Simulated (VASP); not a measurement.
Here is a VASP 6.6.1 calculation.

Contents of POSCAR:

```
InAs
1.0
    0.0000000000      3.0545915928      3.0545915928
    3.0545915928      0.0000000000      3.0545915928
    3.0545915928      3.0545915928      0.0000000000
In As
1 1
Direct
    0.0000000000      0.0000000000      0.0000000000
    0.2500000000      0.2500000000      0.2500000000
```

File INCAR.step1:

```
SYSTEM = InAs
ALGO = Normal
EDIFF = 1E-5
ENCUT = 520
GGA = PE
ISIF = 2
ISMEAR = -1
LASPH = .TRUE.
LREAL = .FALSE.
LWAVE = .TRUE.
NBANDS = 16
NELM = 80
PREC = Accurate
SIGMA = 0.02
```

The input INCAR.step2:

```
SYSTEM = InAs
AEXX = 0.75
ALGO = Normal
EDIFF = 1E-6
ENCUT = 520
GGA = PE
HFSCREEN = 0.3
ISIF = 2
ISMEAR = -1
ISTART = 1
LASPH = .TRUE.
LCHARG = .TRUE.
LELF = .TRUE.
LHFCALC = .TRUE.
LREAL = .FALSE.
LVHAR = .TRUE.
LWAVE = .FALSE.
NBANDS = 16
NELM = 80
PREC = Accurate
PRECFOCK = Normal
SIGMA = 0.02
```

File KPOINTS:

```
k-points
0
G
  4 4 4
  0 0 0
```

Potentials or basis: VASP PAW PBE potentials, release 64 (In_d, As).

Command:

```sh
$ cat potpaw_PBE.64/In_d/POTCAR potpaw_PBE.64/As/POTCAR > POTCAR
$ cp INCAR.step1 INCAR
$ mpirun -np 1 vasp_std > vasp.out
$ cp INCAR.step2 INCAR
$ mpirun -np 1 vasp_std > vasp.out
```

(1) Estimate the pressure.

(2) Predict the band gap on the k mesh.

Answers

(1) -3.3 GPa.

(2) 1.72 eV.

Caveat: the k points lie up to 0.45 Å⁻¹ apart; the PAW data sets were made with another functional, which shifts forces and pressure a little; spin-orbit coupling is left out, which moves the levels of the heavy elements.

The VASP run behind this (2 atoms in its input) needed 10 min on one MPI rank of Intel Xeon Platinum 8488C (Sapphire Rapids). The host was shared with other jobs, which can slow a run.
